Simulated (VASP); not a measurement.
# MgS (P6_3mc) in VASP: single point with r2SCANh

Aim: the single point of MgS with r2SCANh.

Program: VASP 6.6.1. These are calculated values, not measurements. Logs are shortened: lines on timing, memory, paths and dates and some standing lists are left out, and cuts for length are marked.

**1. The cell of the first run**

It takes space group P6_3mc (No. 186, hexagonal). The conventional cell has a = 4.029 Å, b = 4.029 Å, c = 6.454 Å, α = 90.00°, β = 90.00°, γ = 120.00°. Mg (site symmetry 3m) has 4 S at 2.45 to 2.46 Å within 3.2 Å. S (site symmetry 3m) has 4 Mg at 2.45 to 2.46 Å within 3.2 Å.

**2. Single point, r2SCANh**

The input, POSCAR:

```
MgS
1.0
    4.0286647932      0.0000000000      0.0000000000
   -2.0143323966      3.4889260542      0.0000000000
    0.0000000000      0.0000000000      6.4542161851
Mg S
2 2
Direct
    0.6666666667      0.3333333333      0.4971196678
    0.3333333333      0.6666666667      0.9971196678
    0.3333333333      0.6666666667      0.3778793322
    0.6666666667      0.3333333333      0.8778793322
```

The input, INCAR.step1:

```
  PREC = Accurate
  ENCUT = 520
  EDIFF = 1E-5
  ISMEAR = 0
  SIGMA = 0.01
  LREAL = F
  LASPH = T
  NELM = 100
  ALGO = Normal
  ISIF = 2
  LWAVE = T
  LCHARG = F
  GGA = PE
  NBANDS = 16
```

The input, INCAR.step2:

```
  PREC = Accurate
  ENCUT = 520
  EDIFF = 1E-6
  ISMEAR = 0
  SIGMA = 0.01
  LREAL = F
  LASPH = T
  NELM = 100
  ALGO = Normal
  ISIF = 2
  LWAVE = F
  LCHARG = F
  METAGGA = R2SCAN
  LHFCALC = T
  AEXX = 0.1
  LMIXTAU = T
  PRECFOCK = Normal
  ISTART = 1
  NBANDS = 16
```

The input, KPOINTS:

```
Automatic mesh
0
Gamma
  6 6 4
```

Potentials or basis: VASP PAW PBE potentials, release 64 (Mg, S).

Started as:

```console
> cat potpaw_PBE.64/Mg/POTCAR potpaw_PBE.64/S/POTCAR > POTCAR
> cp INCAR.step1 INCAR
> mpirun -np 1 vasp_std > vasp.out
> cp INCAR.step2 INCAR
> mpirun -np 1 vasp_std > vasp.out
```

OUTCAR:

```text
PREC = Accurate
   ENCUT = 520
   EDIFF = 1E-6
   ISMEAR = 0
   LREAL = F
   LASPH = T
   NELM = 100
   ISIF = 2
   METAGGA = R2SCAN
   LHFCALC = T
   AEXX = 0.1
   PRECFOCK = Normal
   ISTART = 1

 ion  position               nearest neighbor table
   1  0.667  0.333  0.497-   3 2.45   3 2.45   3 2.45   4 2.46
   2  0.333  0.667  0.997-   4 2.45   4 2.45   4 2.45   3 2.46
   3  0.333  0.667  0.378-   1 2.45   1 2.45   1 2.45   2 2.46
   4  0.667  0.333  0.878-   2 2.45   2 2.45   2 2.45   1 2.46

  LATTYP: Found a hexagonal cell.
 ALAT       =     4.0286647932
 C/A-ratio  =     1.6020732715

  Lattice vectors:

 A1 = (   4.0286647932,   0.0000000000,   0.0000000000)
 A2 = (  -2.0143323966,   3.4889260542,   0.0000000000)
 A3 = (   0.0000000000,   0.0000000000,   6.4542161851)

Analysis of symmetry for initial positions (statically):
=====================================================================
 Subroutine PRICEL returns:
 Original cell was already a primitive cell.

 Routine SETGRP: Setting up the symmetry group for a
 hexagonal supercell.

 Subroutine GETGRP returns: Found 12 space group operations
 (whereof  6 operations were pure point group operations)
 out of a pool of 24 trial point group operations.

The static configuration has the point symmetry C_3v.
 The point group associated with its full space group is C_6v.

Analysis of symmetry for dynamics (positions and initial velocities):
=====================================================================
 Subroutine PRICEL returns:
 Original cell was already a primitive cell.

 Routine SETGRP: Setting up the symmetry group for a
 hexagonal supercell.

 Subroutine GETGRP returns: Found 12 space group operations
 (whereof  6 operations were pure point group operations)
 out of a pool of 24 trial point group operations.

The dynamic configuration has the point symmetry C_3v.
 The point group associated with its full space group is C_6v.

 Subroutine INISYM returns: Found 12 space group operations
 (whereof  6 operations are pure point group operations),
 and found     1 'primitive' translations

----------------------------------------------------------------------------------------

                                     Primitive cell

  volume of cell :      90.7186

  direct lattice vectors                    reciprocal lattice vectors
     4.028664793  0.000000000  0.000000000     0.248221198  0.143310575  0.000000000
    -2.014332397  3.488926054  0.000000000     0.000000000  0.286621151  0.000000000
     0.000000000  0.000000000  6.454216185     0.000000000  0.000000000  0.154937481

  length of vectors
     4.028664793  4.028664793  6.454216185     0.286621151  0.286621151  0.154937481

  position of ions in fractional coordinates (direct lattice)
     0.666666667  0.333333333  0.497119668
     0.333333333  0.666666667  0.997119668
     0.333333333  0.666666667  0.377879332
     0.666666667  0.333333333  0.877879332

  ion indices of the primitive-cell ions
   primitive index   ion index
                 1           1
                 2           2
                 3           3
                 4           4

----------------------------------------------------------------------------------------

 KPOINTS: Automatic mesh

Automatic generation of k-mesh.
 Grid dimensions read from file:
 generate k-points for:    6    6    4

 Generating k-lattice:

  Cartesian coordinates                     Fractional coordinates (reciprocal lattice)
     0.041370200  0.023885096  0.000000000     0.166666667  0.000000000  0.000000000
     0.000000000  0.047770192  0.000000000     0.000000000  0.166666667  0.000000000
     0.000000000  0.000000000  0.038734370     0.000000000  0.000000000  0.250000000

  Length of vectors
     0.047770192  0.047770192  0.038734370

  Shift w.r.t. Gamma in fractional coordinates (k-lattice)
     0.000000000  0.000000000  0.000000000

 Subroutine IBZKPT returns following result:
 ===========================================

 Found     21 irreducible k-points:

 Following reciprocal coordinates:
            Coordinates               Weight
  0.000000  0.000000  0.000000      1.000000
  0.166667  0.000000  0.000000      6.000000
  0.333333  0.000000  0.000000      6.000000
  0.500000  0.000000  0.000000      3.000000
  0.166667  0.166667  0.000000      6.000000
  0.333333  0.166667  0.000000     12.000000
[... 13 lines left out ...]
  0.333333  0.166667  0.500000     12.000000
  0.333333  0.333333  0.500000      2.000000
   k-points           NKPTS =     21   k-points in BZ     NKDIM =    144   number of bands    NBANDS=     16
   number of dos      NEDOS =    301   number of ions     NIONS =      4
   total plane-waves  NPLWV =  43200
   dimension x,y,z NGX =    30 NGY =   30 NGZ =   48
   dimension x,y,z NGXF=    60 NGYF=   60 NGZF=   96
   ions per type =               2   2
   NGX,Y,Z   is equivalent  to a cutoff of  12.38, 12.38, 12.36 a.u.
   NGXF,Y,Z  is equivalent  to a cutoff of  24.76, 24.76, 24.73 a.u.
 SYSTEM =  unknown system
   PREC   = accura    normal or accurate (medium, high low for compatibility)
   ISTART =      1    job   : 0-new  1-cont  2-samecut
   ICHARG =      0    charge: 1-file 2-atom 10-const
   ISPIN  =      1    spin polarized calculation?
   LNONCOLLINEAR =      F non collinear calculations
   LSORBIT =      F    spin-orbit coupling
   LASPH  =      T    aspherical Exc in radial PAW
   ENCUT  =  520.0 eV  38.22 Ry    6.18 a.u.   7.49  7.49 12.00*2*pi/ulx,y,z
   NELM   =    100;   NELMIN=  2; NELMDL=  0     # of ELM steps
   EDIFF  = 0.1E-05   stopping-criterion for ELM
   LREAL  =      F    real-space projection
   EDIFFG = 0.1E-04   stopping-criterion for IOM
   NSW    =      0    number of steps for IOM
   IBRION =     -1    ionic relax: 0-MD 1-quasi-New 2-CG
   NFREE  =      0    steps in history (QN), initial steepest desc. (CG)
   ISIF   =      2    stress and relaxation
   ISYM   =      3    0-nonsym 1-usesym 2-fastsym
   POTIM  = 0.5000    time-step for ionic-motion
   TEBEG  =    0.0;   TEEND  =   0.0 temperature during run
   PSTRESS=    0.0 pullay stress
   NELECT =      16.0000    total number of electrons
   NUPDOWN=      -1.0000    fix difference up-down
   EMIN   =  10.00;   EMAX   =-10.00  energy-range for DOS
   EFERMI =   0.00;   METHOD = LEGACY
   ISMEAR =     0;   SIGMA  =   0.01  broadening in eV -4-tet -1-fermi 0-gaus
   EFERMI_NEDOS =   21; number of points for ismear=-14 and -15
   IALGO  =     38    algorithm
   IMIX   =      1    mixing-type and parameters
     AMIX     =   0.40;   BMIX     =  1.00
     AMIX_MAG =   1.60;   BMIX_MAG =  1.00
  volume/ion in A,a.u.               =      22.68       153.05
  Fermi-wavevector in a.u.,A,eV,Ry     =   0.918085  1.734928 11.468069  0.842879
  Thomas-Fermi vector in A             =   2.043126
   LORBIT       =      0    0 simple, 1 ext, 2 COOP (PROOUT), +10 PAW based schemes
   METAGGA = R2SCAN    functional components
   LHFCALC =     T    Hartree Fock is set to
   PRECFOCK=normal    Normal, Fast or Accurate (Low or Medium for compatibility)
   ENCUT4O =  -1.0   cutoff for four orbital integrals eV
   NKREDX  =     1    reduce k-point grid by
   NKREDY  =     1    reduce k-point grid by
   NKREDZ  =     1    reduce k-point grid by
   AEXX    =    0.1000 exact exchange contribution
   HFSCREEN=    0.0000 screening length (either q_TF or 0.3 A-1)
   HFSCREENC=   0.0000 screening length for correlation (either q_TF or 0.3 A-1)
   ENCUTFOCK=  -1.0 apply spherical cutoff to Coloumb kernel
   IVDW    =     0    specifies the selected vdW correction
   LEPSILON=     F    determine dielectric tensor
   LRPA    =     F    only Hartree local field effects (RPA)
 non-spin polarized calculation
 Gauss-broadening in eV      SIGMA  =   0.01
  energy-cutoff  :      520.00
  volume of cell :       90.72
 maximum number of plane-waves:      2463
 NGX is ok and might be reduce to    30

 number of electron      16.0000003 magnetization

 Free energy of the ion-electron system (eV)
  ---------------------------------------------------
  ext. energy  EPLUGINS =         0.00000000
  ---------------------------------------------------
  free energy    TOTEN  =       -31.05479813 eV

  energy without entropy =      -31.05479813  energy(sigma->0) =      -31.05479813

 E-fermi :   0.5234     XC(G=0):  -8.0159

 val. band max:        0.4782101572   @ k =   0.0000   0.0000   0.0000
 cond. band min:       5.1900330499   @ k =   0.0000   0.0000   0.0000
 fundamental gap:      4.7118228927
 Fermi energy:         0.5233724355

 k-point     1 :       0.0000    0.0000    0.0000
  band No.  band energies     occupation
      1     -11.7863      2.00000
      2     -11.0196      2.00000
      3      -2.8816      2.00000
      4      -0.0786      2.00000
      5      -0.0786      2.00000
      6       0.3575      2.00000
[... 8 lines left out ...]
     15      10.3770      0.00000
     16      10.9865      0.00000

 k-point     2 :       0.1667    0.0000    0.0000
  band No.  band energies     occupation
      1     -11.6448      2.00000
      2     -10.9511      2.00000
      3      -2.6540      2.00000
      4      -0.8572      2.00000
      5      -0.4283      2.00000
      6      -0.2952      2.00000
[... 8 lines left out ...]
     15      10.5050      0.00000
     16      10.5287      0.00000

 k-point     3 :       0.3333    0.0000    0.0000
  band No.  band energies     occupation
      1     -11.3088      2.00000
      2     -10.8360      2.00000
      3      -2.1863      2.00000
      4      -1.9509      2.00000
      5      -1.5398      2.00000
      6      -0.6416      2.00000
[... 8 lines left out ...]
     15      10.5265      0.00000
     16      12.0811      0.00000
[... 305 lines left out ...]
 k-point    20 :       0.3333    0.1667    0.5000
  band No.  band energies     occupation
      1     -10.9501      2.00000
      2     -10.9501      2.00000
      3      -2.5192      2.00000
      4      -2.5192      2.00000
      5      -0.9956      2.00000
      6      -0.9956      2.00000
[... 8 lines left out ...]
     15      11.3330      0.00000
     16      11.3330      0.00000

 k-point    21 :       0.3333    0.3333    0.5000
  band No.  band energies     occupation
      1     -10.8835      2.00000
      2     -10.8835      2.00000
      3      -2.3883      2.00000
      4      -2.3883      2.00000
      5      -1.5891      2.00000
      6      -1.5891      2.00000
[... 8 lines left out ...]
     15      11.1357      0.00000
     16      11.1357      0.00000

------------------------ aborting loop because EDIFF is reached ----------------------------------------

  FORCE on cell =-STRESS in cart. coord.  units (eV):
  Direction    XX          YY          ZZ          XY          YZ          ZX
  --------------------------------------------------------------------------------------
  -------------------------------------------------------------------------------------
  Total       -0.2867418     -0.2867418     -0.2739341      0.0000000      0.0000000      0.0000000
  in kB       -5.0641333     -5.0641333     -4.8379383      0.0000000      0.0000000      0.0000000
  external PRESSURE =      -4.9887349 kB  Pullay stress =       0.0000000 kB

 VOLUME and BASIS-vectors are now :
 -----------------------------------------------------------------------------
  energy-cutoff  :      520.00
  volume of cell :       90.72
      direct lattice vectors                 reciprocal lattice vectors
     4.028664793  0.000000000  0.000000000     0.248221198  0.143310575  0.000000000
    -2.014332397  3.488926054  0.000000000     0.000000000  0.286621151  0.000000000
     0.000000000  0.000000000  6.454216185     0.000000000  0.000000000  0.154937481

 POSITION                                       TOTAL-FORCE (eV/Angst)
 -----------------------------------------------------------------------------------
      2.01433      1.16298      3.20852        -0.000000     -0.000000      0.002891
     -0.00000      2.32595      6.43563         0.000000     -0.000000      0.002891
     -0.00000      2.32595      2.43891        -0.000000      0.000000     -0.002891
      2.01433      1.16298      5.66602        -0.000000     -0.000000     -0.002891
 -----------------------------------------------------------------------------------
    total drift:                                0.000000     -0.000000      0.009395

  FREE ENERGIE OF THE ION-ELECTRON SYSTEM (eV)
  ---------------------------------------------------
  free  energy   TOTEN  =       -31.0547981320 eV

  energy  without entropy=      -31.0547981320  energy(sigma->0) =      -31.05479813
```

Wall time 50 min (1 thread of Intel Xeon Platinum 8488C (Sapphire Rapids), shared host); peak memory 0.26 GiB.

Results:

* Free energy: -31.0548 eV
* Pressure: -0.5 GPa
* Band gap on the k mesh: 4.71 eV

Forces on the atoms (eV/Å):
```
Mg   0.000  0.000  0.003
Mg   0.000  0.000  0.003
S    0.000  0.000 -0.003
S    0.000  0.000 -0.003
```

Levels at points of the mesh, in eV from the valence-band top:
```
           k point  band 6  band 7  band 8  band 9  band 10  band 11
(0.00, 0.00, 0.00)   -0.12   -0.12    0.00    4.71     6.02     8.82
(0.50, 0.00, 0.00)   -1.27   -0.95   -0.46    5.91     6.32     7.09
(0.00, 0.00, 0.50)   -0.35   -0.35   -0.35    6.22     6.22     8.95
(0.50, 0.00, 0.50)   -0.90   -0.83   -0.83    5.79     5.79     7.58
```

Caveat: the PAW data sets were made with another functional, which shifts forces and pressure a little.
